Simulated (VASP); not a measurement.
A run of VASP 6.6.1:

INCAR

```
SYSTEM = BN
PREC = Accurate
ENCUT = 520
EDIFF = 1E-8
ISMEAR = 0
SIGMA = 0.01
LREAL = .FALSE.
LASPH = .TRUE.
NELM = 100
ALGO = Normal
ISIF = 2
LWAVE = .FALSE.
LCHARG = .FALSE.
GGA = PS
NBANDS = 11
IBRION = 8
NSW = 1
LEPSILON = .TRUE.
```

File KPOINTS:

```
Automatic mesh
0
G
  12 12 12
  0 0 0
```

Contents of POSCAR:

```
BN
1.0
    2.4860254956      0.0016140222     -0.2238544324
   -1.2343336162      2.1579528845      0.2238214662
   -0.9720688799     -0.8790640271      3.1119239548
B N
1 1
Direct
    0.9914980513      0.9916536232     -0.0054623255
    0.6566509487      0.3242303768      0.9922673255
```

Potentials or basis: VASP PAW PBE potentials, release 64 (B, N).

Command:

```bash
$ cat potpaw_PBE.64/B/POTCAR potpaw_PBE.64/N/POTCAR > POTCAR
$ mpirun -np 1 vasp_std > vasp.out
```

Hardware: 1 thread of Intel(R) Xeon(R) 6975P-C (Granite Rapids), on a shared host.

Task: Estimate the wall time of this run.

Result: Run time: 10 min on 1 thread of Intel(R) Xeon(R) 6975P-C (Granite Rapids), with other jobs on the host, peak memory 0.48 GiB. Counts: scf iterations 130, k points 476.
